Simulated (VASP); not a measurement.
Set up this calculation in VASP 6.6.1, as the native input.

```
Task                   : single point
Functional             : PBE
Potentials or basis    : VASP PAW PBE potentials, release 64 (Ba_sv, Te)
Cutoff                 : 520 eV
k mesh                 : 4 × 2 × 2
Occupations            : gaussian, width 0.1 eV
Spin                   : no spin polarisation
Dipole correction      : no
Further INCAR settings : ALGO = Normal; EDIFF = 1e-06; NBANDS = 42
```

The structure of BaTe lies in POSCAR:

```
BaTe
1.0
    2.4525143345     -4.2480171673     -0.0007135359
   -7.3484472799     -4.2428967226      0.0023300351
    0.0025619346     -0.0000083383     -8.5989057420
Ba Te
4 4
Direct
    0.5001237918      0.4999314803     -0.0000115068
    1.0001030855      0.9999389744      0.9999755550
    0.4999169942      0.5001381599      0.4999953692
    0.9997847408      0.0000472539      0.5000162760
    0.4999054010      0.8334719185      0.2500008776
    1.0001618775      0.3334626475      0.2500300679
    1.0001405152      0.6665059967      0.7500167527
    0.4998635941      0.1665035687      0.7499766085
```

One way to write it, as run:

INCAR

```
SYSTEM = BaTe
PREC = Accurate
ENCUT = 520
EDIFF = 1E-6
ISMEAR = 0
SIGMA = 0.1
LREAL = .False.
LASPH = .True.
NELM = 80
ALGO = Normal
ISIF = 2
LWAVE = .False.
LCHARG = .False.
GGA = PE
NBANDS = 42
```

KPOINTS

```
Automatic mesh
0
Gamma
  4 2 2
  0 0 0
```

Potentials or basis: VASP PAW PBE potentials, release 64 (Ba_sv, Te).

Run with:

```console
$ cat potpaw_PBE.64/Ba_sv/POTCAR potpaw_PBE.64/Te/POTCAR > POTCAR
$ mpirun -np 1 vasp_std > vasp.out
```

It gave:

```
Pressure               : 0.3 GPa
Largest force          : 0.003 eV/Å
Band gap on the k mesh : 1.67 eV
```

Caveat: spin-orbit coupling is left out, which moves the levels of the heavy elements.

It took 3 min on 1 thread of Intel(R) Xeon(R) Platinum 8488C (Sapphire Rapids), on a shared host, peak memory 0.45 GiB.
